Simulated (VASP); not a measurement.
Here is a VASP 6.6.1 calculation.

Contents of INCAR:

```
SYSTEM = CdI
PREC = Accurate ; ENCUT = 520
EDIFF = 1E-6 ; ISMEAR = 0
SIGMA = 0.1 ; LREAL = .FALSE.
LASPH = .TRUE. ; NELM = 100
ALGO = Normal ; ISIF = 2
LWAVE = .FALSE. ; LCHARG = .FALSE.
GGA = PE ; NBANDS = 16
```

KPOINTS

```
Automatic mesh
0
G
  6 6 4
  0 0 0
```

The input POSCAR:

```
CdI
1.0
    3.3119278825      0.0000000000      0.0000000000
    0.0000000000      3.3119278825      0.0000000000
    0.0000000000      0.0000000000      6.6329030473
Cd I
1 1
Direct
    0.5000000000      0.5000000000      0.0000000000
    0.0000000000      0.0000000000      0.5000000000
```

Potentials or basis: VASP PAW PBE potentials, release 64 (Cd, I).

Command:

```sh
$ cat potpaw_PBE.64/Cd/POTCAR potpaw_PBE.64/I/POTCAR > POTCAR
$ mpirun -np 1 vasp_std > vasp.out
```

(1) Estimate the band gap on the k mesh.

(2) Predict the pressure.

Results:

(1) zero (an odd number of electrons rules out a gap without spin polarisation).

(2) -0.1 GPa.

Caveat: spin-orbit coupling is left out, which moves the levels of the heavy elements; an odd number of electrons without spin polarisation forces a metal; a magnetic or distorted state may lie lower.

The PBE single point behind this (2 atoms in its input) took 35 s of wall time on one MPI rank of AMD EPYC 7R13 (Zen 3). The host was shared with other jobs.
